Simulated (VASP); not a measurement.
Set up this calculation in VASP 6.6.1, as the native input.

```
Task                   : single point
Functional             : PBE
Potentials or basis    : VASP PAW PBE potentials, release 64 (Si, P)
Cutoff                 : 400 eV
k mesh                 : 1 × 1 × 1, shifted
Occupations            : fermi-dirac, width 0.1594 eV
Spin                   : no spin polarisation
Dipole correction      : no
Further INCAR settings : ALGO = Normal; EDIFF = 1e-06; NBANDS = 50; ISYM = 0
```

The structure of SiP lies in POSCAR:

```
SiP
1.0
    6.2232790000     -0.0106730000     -0.0715470000
   -0.0106730000      5.9163510000     -0.1152730000
   -0.0715470000     -0.1152730000      5.8539670000
Si P
8 8
Direct
    0.7229738480      0.3222494816      0.3737626595
    0.0640826869      0.5064975204      0.4444853230
    0.4264268973      1.0054255857     -0.0060429126
    0.3451007967      0.7984946776      0.4198947148
    0.7121969552      0.1192738764      0.7471640365
    0.0675200333      0.3920221872      0.8687569352
    0.1028812378      0.7789999109      0.0837824164
    0.0673171852      1.0358609455      0.7807159045
    0.8318622682      0.7891528840      0.5778628868
    0.7245406345      0.4990749454      0.7800311438
    0.0887425243      0.2096662220      0.2304599797
    0.8395056210      0.0226609053      0.1462513026
    0.3688365302      0.6170816525      0.7448323505
    0.3896184840      0.1414744804      0.6577714260
    0.4209269906      0.3655711789      0.1562799295
    0.5872787713      0.7229286791      0.1800750144
```

These files were run (other wordings do the same):

INCAR

```
PREC = Accurate
ENCUT = 400
EDIFF = 1E-6
ISMEAR = -1
SIGMA = 0.1594
LREAL = False
LASPH = True
NELM = 120
ALGO = Normal
ISIF = 2
LWAVE = False
LCHARG = True
GGA = PE
LELF = True
LVHAR = True
ISYM = 0
NBANDS = 50
GGA_COMPAT = False
```

KPOINTS

```
Automatic mesh
0
Gamma
  1 1 1
  0.25 0.25 0.25
```

Potentials or basis: VASP PAW PBE potentials, release 64 (Si, P).

Run with:

```sh
$ cat potpaw_PBE.64/Si/POTCAR potpaw_PBE.64/P/POTCAR > POTCAR
$ mpirun -np 1 vasp_std > vasp.out
```

Results of the run:

```yaml
Pressure: 27.4 GPa
Largest_force: 5.525 eV/Å
```

Caveat: the k points lie up to 1.07 Å⁻¹ apart, too coarse for converged energies, forces and pressures; the atoms stand as in a frame of molecular dynamics.

Wall time 29 s on 1 thread of Intel(R) Xeon(R) Processor (Emerald Rapids), on a shared host, peak memory 0.23 GiB.
